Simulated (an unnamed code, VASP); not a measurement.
Two plane-wave programs on IrRh5

```
Ir Rh
1.0
     2.71357    0.00000    0.00000
     0.00000    2.71357    0.00000
     0.00000    0.00000   11.50638
Ir Rh
1 5
Direct
  0.00000 0.00000 0.00000
  0.00000 0.00000 0.66546
  0.50000 0.50000 0.83398
  0.50000 0.50000 0.16602
  0.00000 0.00000 0.33454
  0.50000 0.50000 0.50000
```

Alike in both runs: functional PBE; k mesh 14 × 14 × 4; occupations gaussian, width 0.1 eV; no spin polarisation.

The unnamed code relaxed the structure, and its values are those at the end. VASP's run is a single point on that final structure, the one shown.

|  | VASP | unnamed code |
| --- | --- | --- |
| version | VASP 6.6.1 | unnamed code |
| potentials or method | VASP PAW PBE potentials, release 64 (Ir, Rh_pv) | scalar-relativistic, plane waves, PAW |
| plane-wave cutoff (eV) | 520 | 420 |
| valence electrons in the cell | 84 | 102 |

The unnamed code gave:

* gap on the k mesh at the Fermi level (eV): none
* pressure (GPa): 0.0
* rms of the force components (eV/Å): 0.000

Question: Which values does VASP return?

Answer: gap on the k mesh at the Fermi level (eV): none; pressure (GPa): 0.1; rms of the force components (eV/Å): 0.009.

A gap of «none» marks a metal or a gap that the smearing closes. The functional is the same, so the differences come from potentials, cutoffs and numerics. VASP's potentials hold 84 valence electrons a cell and the unnamed code's 102, so a difference there can come from the potentials and not from the codes.

Spin-orbit coupling is off throughout.

Cost of the runs:

|  | unnamed code | VASP |
| --- | --- | --- |
| wall time | 87 s | not given |
| run on | 1 thread | 1 core |
| processor | Intel Xeon Platinum 8488C (Sapphire Rapids) | Intel Xeon 8259CL |
| launch command | `dft run input.yaml --threads 1 --pin off --max-ram 2560MiB --backend cpu --events-out ev --progress --plain --runs-dir out` | `mpirun -np 1 vasp_std > vasp.out` |

Each time is that of a single run on a host shared with other jobs, which can slow it. The unnamed code's time covers its whole relaxation, of 4 steps. The unnamed code was a development build.
